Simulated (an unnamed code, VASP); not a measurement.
One calculation of ZrSi2, two programs

```
CELL_PARAMETERS angstrom
3.67907 0.00000 0.00000
0.00000 3.70518 0.00000
0.00000 0.00000 27.65331
ATOMIC_POSITIONS crystal
Si 0.25000 0.50000 0.27122
Si 0.75000 0.00000 0.27155
Si 0.25000 0.00000 0.37668
Si 0.75000 0.00000 0.43347
Si 0.25000 0.00000 0.53860
Si 0.75000 0.50000 0.53893
Si 0.25000 0.50000 0.64406
Si 0.75000 0.50000 0.70085
Zr 0.75000 0.50000 0.34874
Zr 0.25000 0.50000 0.46140
Zr 0.75000 0.00000 0.61613
Zr 0.25000 0.00000 0.72878
```

Alike in both runs: task single point; functional PBE; k mesh 9 × 9 × 1; occupations gaussian, width 0.1 eV; no spin polarisation.

```csv
,VASP,unnamed code
version,VASP 6.6.1,unnamed code
potentials or method,"VASP PAW PBE potentials, release 64 (Si, Zr_sv)","scalar-relativistic, plane waves, PAW"
plane-wave cutoff (eV),520,420
valence electrons in the cell,80,80
```

```tsv
	VASP	unnamed code	unnamed code less VASP
gap on the k mesh at the Fermi level (eV)	none	none	-
rms of the force components (eV/Å)	0.323	0.324	+0.0014
work function, face that differs most (eV)	5.23	5.23	+0.002
```

A gap of «none» marks a metal or a gap that the smearing closes.

Time and hardware:

- unnamed code: 29 s of wall time on 1 thread of an Intel Xeon 6975P-C (Granite Rapids), started by `dft run input.yaml --threads 1 --pin off --max-ram 2560MiB --backend cpu --events-out ev --progress --plain --runs-dir out`.

Each time is that of a single run on a host shared with other jobs, which can slow it. A time includes anything else that the run computed. The unnamed code was a development build.
